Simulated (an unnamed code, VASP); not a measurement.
# Ga5As2P3 in VASP and in the unnamed code

INCAR

```
PREC     = Accurate       # precision mode
ENCUT    = 600            # plane-wave cutoff, eV
EDIFF    = 1E-6           # SCF threshold, eV
ISMEAR   = 0              # smearing method
SIGMA    = 0.1            # smearing width, eV
LREAL    = False          # projectors in reciprocal space
LASPH    = True           # aspherical terms in the spheres
NELM     = 100            # most SCF steps
ALGO     = Normal         # electronic algorithm
ISIF     = 3              # what is computed and relaxed
LWAVE    = False          # write WAVECAR
LCHARG   = False          # write CHGCAR
GGA      = PE             # functional
IBRION   = 2              # ionic algorithm
NSW      = 80             # ionic steps
EDIFFG   = -0.025         # ionic threshold
KPAR     = 4
```

Contents of KPOINTS:

```
regular mesh
0
Gamma
  4 4 4
```

Contents of POSCAR:

```
Ga5As2P3
1.0
   -0.0050844714     -3.9912838993     -0.0458249474
    3.9047135634      0.0050844714     -0.0927025232
   -2.2780354045      2.1553466847     13.9440266712
Ga P As
5 3 2
Direct
    0.9466599866      0.9570948172      0.8009952778
    0.2673392372      0.2759276883      0.5904580894
    0.6895866333      0.6996456753      0.4127513188
    0.1493895102      0.1165823031      0.2046800515
    0.5027855852      0.4785734965     -0.0017592571
    0.2575327923      0.7435081919      0.5059861526
    0.5359505629      0.1493649243      0.3152789056
    0.8883551780      0.3180347799      0.6903109094
    0.0596477571      0.5302404390      0.1013028748
    0.4527527570      0.9810276844      0.8799956772
```

Input for the unnamed code:

```yaml
crystal:
  lattice:
    - [-0.0050844714, -3.9912838993, -0.0458249474]
    - [3.9047135634, 0.0050844714, -0.0927025232]
    - [-2.2780354045, 2.1553466847, 13.9440266712]
  atoms:
    - { symbol: Ga, position: [0.9466599866, 0.9570948172, 0.8009952778] }
    - { symbol: Ga, position: [0.2673392372, 0.2759276883, 0.5904580894] }
    - { symbol: Ga, position: [0.6895866333, 0.6996456753, 0.4127513188] }
    - { symbol: Ga, position: [0.1493895102, 0.1165823031, 0.2046800515] }
    - { symbol: Ga, position: [0.5027855852, 0.4785734965, -0.0017592571] }
    - { symbol: P, position: [0.2575327923, 0.7435081919, 0.5059861526] }
    - { symbol: P, position: [0.5359505629, 0.1493649243, 0.3152789056] }
    - { symbol: P, position: [0.888355178, 0.3180347799, 0.6903109094] }
    - { symbol: As, position: [0.0596477571, 0.530240439, 0.1013028748] }
    - { symbol: As, position: [0.452752757, 0.9810276844, 0.8799956772] }
basis:
  ecutwfc: 420
kpoints:
  mp_grid: { grid: [4, 4, 4] }
hamiltonian:
  xc: pbe
scf:
  occupations: { method: gaussian, width: 0.1 }
  lower_state_search: "off"
output:
  forces: true
  stress: true
  eigenvalues: true
relax:
  adjacent_minimum: "off"
  f_tol: 0.025
  max_steps: 60
  cell: { stress_tol: 0.25 }
```

Change from the starting cell: cell x1, atoms moved at random (sigma 0.15 Å) and cell strained at random (1.5 %), then relaxed without symmetry.

Alike in both runs: task relaxation of cell and atoms; functional PBE; k mesh 4 × 4 × 4; occupations gaussian, width 0.1 eV; no spin polarisation.

```csv
,VASP,unnamed code
version,VASP 6.6.1,unnamed code
potentials or method,"VASP PAW PBE potentials, release 64 (Ga_d, P, As)","scalar-relativistic, plane waves, PAW"
plane-wave cutoff (eV),600,420
valence electrons in the cell,90,110
```

|  | VASP | unnamed code | unnamed code less VASP |
| --- | --- | --- | --- |
| gap on the k mesh at the Fermi level, each at its own relaxed structure (eV) | 0.92 | 0.93 | +0.011 |
| relaxed volume (Å³/atom) | 22.02 | 21.99 | -0.026 |
| relaxed length of the cell vector where the two differ most in proportion (Å) | 3.985 | 3.983 | -0.0021 |

VASP's potentials hold 90 valence electrons a cell and the unnamed code's 110, so a difference there can come from the potentials and not from the codes.

How long it took:

|  | VASP | unnamed code |
| --- | --- | --- |
| wall time | not given | 81 s |
| run on | 4 cores (one MPI rank each) | 4 threads |
| processor | virtual AMD Turin | AMD EPYC 7R43 (Zen 3) |
| launch command | `mpirun -np 4 vasp_std > vasp.out` | `dft run input.yaml --threads 4 --pin off --max-ram 8192MiB --backend cpu --events-out ev --progress --plain --runs-dir out` |

Each time is that of a single run on a host shared with other jobs, which can slow it. The unnamed code's time covers its whole relaxation, of 6 steps. The unnamed code was a development build. These times show the scale of the cost.
